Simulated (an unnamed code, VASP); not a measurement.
**Au: VASP beside the unnamed code**

```
Au
1.0
     2.79356    0.00000    0.00000
    -1.39678    2.41929    0.00000
     0.00000    0.00000    5.03011
Au
2
Direct
  0.33333 0.66667 0.75000
  0.66667 0.33333 0.25000
```

Change from the starting cell: strain -0.025 along x and y, +0.050 along z, atoms carried along.

Alike in both runs: task single point; functional PBEsol; k mesh 24 × 24 × 12; occupations gaussian, width 0.15 eV; no spin polarisation.

|  | VASP | unnamed code |
| --- | --- | --- |
| version | VASP 6.6.1 | unnamed code |
| potentials or method | VASP PAW PBE potentials, release 64 (Au) | scalar-relativistic, plane waves, PAW |
| plane-wave cutoff (eV) | 520 | 420 |
| valence electrons in the cell | 22 | 38 |

The unnamed code gave:

- gap on the k mesh at the Fermi level (eV): none
- pressure (GPa): 1.9
- traceless stress, the component that is largest in VASP (GPa): -4.90

Task: What did VASP give for the same quantities?

Result: gap on the k mesh at the Fermi level (eV): none; pressure (GPa): 1.7; traceless stress, the component that is largest in VASP (GPa): -4.86.

VASP's potentials were made for PBE, not for PBEsol. A gap of «none» marks a metal or a gap that the smearing closes. With one functional, cell and mesh, what is left measures potentials, basis and numerics. VASP's potentials hold 22 valence electrons a cell and the unnamed code's 38, so a difference there can come from the potentials and not from the codes.

Neither program's run includes spin-orbit coupling.

Time and hardware:

- unnamed code: 3.5 s of wall time on 2 threads of an Intel Xeon 6975P-C (Granite Rapids), started by `dft run input.yaml --threads 2 --pin off --max-ram 5120MiB --backend cpu --events-out ev --progress --plain --runs-dir out`.

Each run was timed once on a shared host, so it is rough. A time includes anything else that the run computed. The unnamed code was a development build.
